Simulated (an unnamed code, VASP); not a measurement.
**Tl: VASP beside the unnamed code**

```
Tl
1.0
     5.39076    0.00000    0.00000
    -2.69538    4.66853    0.00000
     0.00000    0.00000    3.31849
Tl
3
Direct
  0.00000 0.00000 0.00000
  0.33333 0.66667 0.50000
  0.66667 0.33333 0.50000
```

Alike in both runs: task single point; functional r2SCAN; k mesh 8 × 8 × 10; occupations fermi-dirac, width 0.1 eV; no spin polarisation.

|  | VASP | unnamed code |
| --- | --- | --- |
| version | VASP 6.6.1 | unnamed code |
| potentials or method | VASP PAW PBE potentials, release 64 (Tl_d) | plane waves (500 eV) with PAW, scalar-relativistic |
| plane-wave cutoff (eV) | 520 | 500 |
| valence electrons in the cell | 39 | 39 |

|  | VASP | unnamed code | unnamed code less VASP |
| --- | --- | --- | --- |
| pressure (GPa) | 3.6 | 3.6 | 0.00 |
| traceless stress, the component that is largest in VASP (GPa) | -0.86 | -0.85 | +0.007 |

VASP's potentials were made for PBE, not for r2SCAN.

Spin-orbit coupling is off throughout.

Run times:

- unnamed code: 23 s of wall time on 1 thread of an Intel Xeon Platinum 8259CL (Skylake/Cascade Lake), started by `dft run input.yaml --threads 1 --pin off --max-ram 3584MiB --backend cpu --events-out ev --progress --plain --runs-dir out`.

Each time is that of a single run on a host shared with other jobs, which can slow it. A time includes anything else that the run computed. The unnamed code was a development build. These times show the scale of the cost.
